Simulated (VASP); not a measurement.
# TiP in VASP: single point with PBE+D3(BJ)

Aim: the single point of TiP with PBE+D3(BJ).

All numbers are computed with VASP 6.6.1; they aren't measurements. Logs are shortened: lines on timing, memory, paths and dates and some standing lists are left out, and cuts for length are marked.

## Step 1: The cell of the first run

The cell holds a sheet with vacuum, 8 atoms: a = 8.169 Å, b = 3.992 Å, c = 31.360 Å, α = 90.00°, β = 90.00°, γ = 119.89°.

## Step 2: Single point, PBE+D3(BJ)

File INCAR:

```
PREC = Accurate ; ENCUT = 400
EDIFF = 1E-6 ; ISMEAR = 0
SIGMA = 0.2 ; LREAL = F
LASPH = T ; NELM = 120
ALGO = Normal ; ISIF = 2
LWAVE = F ; LCHARG = F
LDIPOL = T ; IDIPOL = 3
DIPOL = 0.5 0.5 0.287 ; GGA = PE
IVDW = 12 ; NBANDS = 44
GGA_COMPAT = F ; NELMDL = -8
```

File KPOINTS:

```
Automatic mesh
0
Gamma
  6 6 1
```

File POSCAR:

```
TiP
1.0
    8.1685848962      0.0615322252      0.0000000000
   -2.0155014931      3.4463692858      0.0000000000
    0.0000000000      0.0000000000     31.3600000000
Ti P
4 4
Direct
   -0.0227718827      0.0144471304      0.2529693103
    0.5206004846      0.0073771333      0.2527806198
    0.3007082125      0.2383581429      0.3227336565
    0.8331737732      0.3021318403      0.3143393668
    0.3159208936      0.3106419524      0.2450143209
    0.8548857922      0.4123133617      0.2445300366
    0.0144818842      0.0245520737      0.3300967601
    0.5163341757      0.0235116987      0.3334542964
```

Potentials or basis: VASP PAW PBE potentials, release 64 (Ti_sv, P).

Launch:

```
$ cat potpaw_PBE.64/Ti_sv/POTCAR potpaw_PBE.64/P/POTCAR > POTCAR
$ mpirun -np 1 vasp_std > vasp.out
```

OUTCAR:

```text
PREC = Accurate
   ENCUT = 400
   EDIFF = 1E-6
   ISMEAR = 0
   LREAL = F
   LASPH = T
   NELM = 120
   ISIF = 2
   GGA = PE
   IVDW = 12
   NELMDL = -8
 IVDW          = 12

 ion  position               nearest neighbor table
   1  0.977  0.014  0.253-   6 2.11   6 2.27   5 2.42   7 2.44   4 2.78
   2  0.521  0.007  0.253-   6 2.40   5 2.44   5 2.52   8 2.53
   3  0.301  0.238  0.323-   7 2.06   8 2.34   5 2.45   8 2.75
   4  0.833  0.302  0.314-   6 2.22   7 2.30   8 2.33   7 2.55   1 2.78
   5  0.316  0.311  0.245-   1 2.42   2 2.44   3 2.45   2 2.52
   6  0.855  0.412  0.245-   1 2.11   4 2.22   1 2.27   2 2.40
   7  0.014  0.025  0.330-   3 2.06   4 2.30   1 2.44   4 2.55
   8  0.516  0.024  0.333-   4 2.33   3 2.34   2 2.53   3 2.75

  Warning from LATTYP: Monoclinic adjustment (A1->A3, A2->A1, A3->A2)!
  Warning from LATTYP: Got some problem with cell dimensions!
  Tried to take original basis but could not verify dimensions!
  LATTYP: Found a simple monoclinic cell.
 ALAT       =     3.9924563270
 B/A-ratio  =     7.8548135362
 C/A-ratio  =     1.7740413296
 COS(beta)  =    -0.0110343048

  Lattice vectors:

 A1 = (  -2.0155014931,   3.4463692858,   0.0000000000)
 A2 = (   0.0000000000,   0.0000000000,  31.3600000000)
 A3 = (   6.1530834031,   3.5079015110,   0.0000000000)

Analysis of symmetry for initial positions (statically):
=====================================================================
 Subroutine PRICEL returns:
 Original cell was already a primitive cell.

 Routine SETGRP: Setting up the symmetry group for a
 simple monoclinic supercell.

 Subroutine GETGRP returns: Found  1 space group operations
 (whereof  1 operations were pure point group operations)
 out of a pool of  4 trial point group operations.

The static configuration has the point symmetry C_1 .

Analysis of symmetry for dynamics (positions and initial velocities):
=====================================================================
 Subroutine PRICEL returns:
 Original cell was already a primitive cell.

 Routine SETGRP: Setting up the symmetry group for a
 simple monoclinic supercell.

 Subroutine GETGRP returns: Found  1 space group operations
 (whereof  1 operations were pure point group operations)
 out of a pool of  4 trial point group operations.

The dynamic configuration has the point symmetry C_1 .

 Subroutine INISYM returns: Found  1 space group operations
 (whereof  1 operations are pure point group operations),
 and found     1 'primitive' translations

[... 113 lines left out ...]
   NUPDOWN=      -1.0000    fix difference up-down
   EMIN   =  10.00;   EMAX   =-10.00  energy-range for DOS
   EFERMI =   0.00;   METHOD = LEGACY
   ISMEAR =     0;   SIGMA  =   0.20  broadening in eV -4-tet -1-fermi 0-gaus
   EFERMI_NEDOS =   21; number of points for ismear=-14 and -15
   IALGO  =     38    algorithm
   IMIX   =      4    mixing-type and parameters
     AMIX     =   0.40;   BMIX     =  1.00
     AMIX_MAG =   1.60;   BMIX_MAG =  1.00
  volume/ion in A,a.u.               =     110.84       748.00
  Fermi-wavevector in a.u.,A,eV,Ry     =   0.695526  1.314353  6.581902  0.483756
  Thomas-Fermi vector in A             =   1.778322
   LORBIT       =      0    0 simple, 1 ext, 2 COOP (PROOUT), +10 PAW based schemes
   GGA     = PE    functional components
   LHFCALC =     F    Hartree Fock is set to
   AEXX    =    0.0000 exact exchange contribution
   IVDW    =    12    specifies the selected vdW correction
   LEPSILON=     F    determine dielectric tensor
   LRPA    =     F    only Hartree local field effects (RPA)
 non-spin polarized calculation
 Gauss-broadening in eV      SIGMA  =   0.20
  energy-cutoff  :      400.00
  volume of cell :      886.73
 maximum number of plane-waves:     16198
 NGX is ok and might be reduce to    54
   NGX = 27   NGY = 13   NGZ =103

 dipolmoment           0.000000      0.000000     -0.051031 electrons x Angstroem

 number of electron      68.0000005 magnetization

 dipolmoment           0.000000      0.000000      0.034209 electrons x Angstroem

 Free energy of the ion-electron system (eV)
  ---------------------------------------------------
  ext. energy  EPLUGINS =         0.00000000
  ---------------------------------------------------
  free energy    TOTEN  =       -54.67702386 eV

  energy without entropy =      -54.53914596  energy(sigma->0) =      -54.60808491

 E-fermi :  -2.3195     XC(G=0):  -2.1956

 val. band max:       -2.3328593822   @ k =   0.1667   0.5000   0.0000
 cond. band min:      -2.2666548296   @ k =  -0.0000   0.3333   0.0000
 fundamental gap:      0.0662045526
 Fermi energy:        -2.3194807832

 k-point     1 :       0.0000    0.0000    0.0000
  band No.  band energies     occupation
      1     -59.6190      2.00000
      2     -59.4845      2.00000
      3     -59.1105      2.00000
      4     -58.9977      2.00000
      5     -35.9901      2.00000
      6     -35.9123      2.00000
[... 929 lines left out ...]
     43      -0.7120      0.00000
     44      -0.6104      0.00000

------------------------ aborting loop because EDIFF is reached ----------------------------------------

 vacuum level on the upper side and lower side of the slab       (xc-potential included)         0.103        -0.112

 Edisp (eV)   -2.28643

 E8    (eV) :    -1.0494

  FORCE on cell =-STRESS in cart. coord.  units (eV):
  Direction    XX          YY          ZZ          XY          YZ          ZX
  --------------------------------------------------------------------------------------
  -------------------------------------------------------------------------------------
  Total      11.89251     4.77711     5.12406     0.57478    -0.26053    -1.23992
  in kB      21.48772     8.63141     9.25829     1.03853    -0.47074    -2.24032
  external pressure =       13.13 kB  Pullay stress =        0.00 kB

 VOLUME and BASIS-vectors are now :
 -----------------------------------------------------------------------------
  energy-cutoff  :      400.00
  volume of cell :      886.73
      direct lattice vectors                 reciprocal lattice vectors
     8.168584896  0.061532225  0.000000000     0.121883290  0.071279638  0.000000000
    -2.015501493  3.446369286  0.000000000    -0.002176131  0.288887790  0.000000000
     0.000000000  0.000000000 31.360000000     0.000000000  0.000000000  0.031887755

 POSITION                                       TOTAL-FORCE (eV/Angst)
 -----------------------------------------------------------------------------------
      7.95345      0.10992      7.93312         1.155965      2.933959      0.538024
      4.23770      0.05746      7.92720        -1.049650     -0.077129      0.983416
      1.97595      0.83997     10.12093         4.079492      3.434660     -1.161653
      6.19690      1.09252      9.85768        -0.482290      1.168555      2.516163
      1.95453      1.09003      7.68365         0.921343     -0.169877     -0.319548
      6.15219      1.47359      7.66846        -0.814820     -2.884923     -3.466224
      0.06881      0.08551     10.35183        -3.679016     -2.726453      1.123985
      4.17033      0.11280     10.45713        -0.131024     -1.678792     -0.214163
 -----------------------------------------------------------------------------------
    total drift:                                0.000765     -0.000310      0.001251

  FREE ENERGIE OF THE ION-ELECTRON SYSTEM (eV)
  ---------------------------------------------------
  free  energy   TOTEN  =       -56.9634527985 eV

  energy  without entropy=      -56.8255749007  energy(sigma->0) =      -56.89451385

 vacuum level on the upper side and lower side of the slab         1.968         1.749
```

Run time: 54 min. Hardware: 1 thread of Intel Xeon 8259CL, shared host; peak memory 0.93 GiB.

Results:

| Quantity | Value |
| --- | --- |
| Free energy | -56.9635 eV |
| Largest force | 5.458 eV/Å |
| Band gap on the k mesh | zero (bands 34 and 35 overlap by 0.24 eV) |
| Dispersion energy per atom | -0.286 eV |

Forces on the atoms (eV/Å):
```
Ti   1.156  2.934  0.538
Ti  -1.050 -0.077  0.983
Ti   4.079  3.435 -1.162
Ti  -0.482  1.169  2.516
P    0.921 -0.170 -0.320
P   -0.815 -2.885 -3.466
P   -3.679 -2.726  1.124
P   -0.131 -1.679 -0.214
```
